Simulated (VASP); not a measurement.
Wanted: the native input for a VASP 6.6.1 run.

```
Task                   : single point
Functional             : PBE
Potentials or basis    : VASP PAW PBE potentials, release 64 (Tb, B, Hg)
Cutoff                 : 600 eV
k mesh                 : 4 × 4 × 4
Occupations            : gaussian, width 0.2 eV
Spin                   : no spin polarisation
Dipole correction      : no
Further INCAR settings : ALGO = Normal; EDIFF = 1e-06; NBANDS = 30
```

The structure of TbHgB4 lies in POSCAR:

```
TbHgB4
1.0
    5.0649952862      0.0000000000      0.0000000000
   -2.5324976431      4.3864145879      0.0000000000
    0.0000000000      0.0000000000      5.0180059557
Tb B Hg
1 4 1
Direct
    0.3333333333      0.6666666667      0.0000000000
    0.8933610885      0.1066389115      0.0000000000
    0.8933610885      0.7867221770      0.0000000000
    0.2132778230      0.1066389115      0.0000000000
    0.3333333333      0.6666666667      0.5000000000
    0.0000000000      0.0000000000      0.5000000000
```

The cell was generated, and may not be a known phase.

These files were run (other wordings do the same):

INCAR

```
  ALGO = Normal
  EDIFF = 1E-6
  ENCUT = 600
  GGA = PE
  GGA_COMPAT = F
  ISIF = 2
  ISMEAR = 0
  LASPH = T
  LCHARG = F
  LMAXMIX = 6
  LREAL = F
  LWAVE = F
  NBANDS = 30
  NELM = 200
  PREC = Accurate
  SIGMA = 0.2
```

KPOINTS

```
k-points
0
Gamma
  4 4 4
```

Potentials or basis: VASP PAW PBE potentials, release 64 (Tb, B, Hg).

Launch:

```sh
$ cat potpaw_PBE.64/Tb/POTCAR potpaw_PBE.64/B/POTCAR potpaw_PBE.64/Hg/POTCAR > POTCAR
$ mpirun -np 1 vasp_std > vasp.out
```

Results of the run:

```
Pressure               : -2.7 GPa
Largest force          : 0.128 eV/Å
Band gap on the k mesh : zero (an odd number of electrons rules out a gap without spin polarisation)
```

Caveat: spin-orbit coupling is left out, which moves the levels of the heavy elements; an odd number of electrons without spin polarisation forces a metal; a magnetic or distorted state may lie lower; semilocal functionals describe open f shells poorly, which spoils levels, moments and volumes.

Wall time 4.4 min on 1 thread of Intel(R) Xeon(R) Processor (Emerald Rapids) (shared host), peak memory 0.29 GiB.
